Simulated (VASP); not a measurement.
Here is a VASP 6.6.1 calculation.

Contents of POSCAR:

```
CdF2
1.0
    0.0000000000      2.6940000000      2.6940000000
    2.6940000000      0.0000000000      2.6940000000
    2.6940000000      2.6940000000      0.0000000000
Cd F
1 2
Direct
    0.0000000000      0.0000000000      0.0000000000
    0.7500000000      0.7500000000      0.7500000000
    0.2500000000      0.2500000000      0.2500000000
```

INCAR.step1

```
SYSTEM = CdF2
ALGO = Normal ; EDIFF = 1E-5
ENCUT = 520 ; GGA = PE
ISIF = 2 ; ISMEAR = -1
LASPH = .True. ; LREAL = .False.
LWAVE = .True. ; NBANDS = 20
NELM = 100 ; PREC = Accurate
SIGMA = 0.05
```

The input INCAR.step2:

```
SYSTEM = CdF2
AEXX = 0.5 ; ALGO = Normal
EDIFF = 1E-6 ; ENCUT = 520
ISIF = 2 ; ISMEAR = -1
ISTART = 1 ; LASPH = .True.
LCHARG = .True. ; LELF = .True.
LHFCALC = .True. ; LMIXTAU = .True.
LREAL = .False. ; LVHAR = .True.
LWAVE = .False. ; METAGGA = R2SCAN
NBANDS = 20 ; NELM = 100
PREC = Accurate ; PRECFOCK = Normal
SIGMA = 0.05
```

Contents of KPOINTS:

```
k-points
0
Gamma
  5 5 5
  0 0 0
```

Potentials or basis: VASP PAW PBE potentials, release 64 (Cd, F).

Command:

```bash
$ cat potpaw_PBE.64/Cd/POTCAR potpaw_PBE.64/F/POTCAR > POTCAR
$ cp INCAR.step1 INCAR
$ mpirun -np 1 vasp_std > vasp.out
$ cp INCAR.step2 INCAR
$ mpirun -np 1 vasp_std > vasp.out
```

(1) What does it give for the pressure?

(2) Predict the band gap on the k mesh.

Results:

(1) -2.3 GPa.

(2) 9.20 eV (least direct gap 9.76 eV).

Caveat: the PAW data sets were made with another functional, which shifts forces and pressure a little; an odd mesh through Γ misses points on the zone boundary, where band edges can lie.

Cost: the VASP run behind this (3 atoms in its input) needed 47 min of wall time on one MPI rank of virtual AMD Turin. The host was shared with other jobs, which can slow a run.
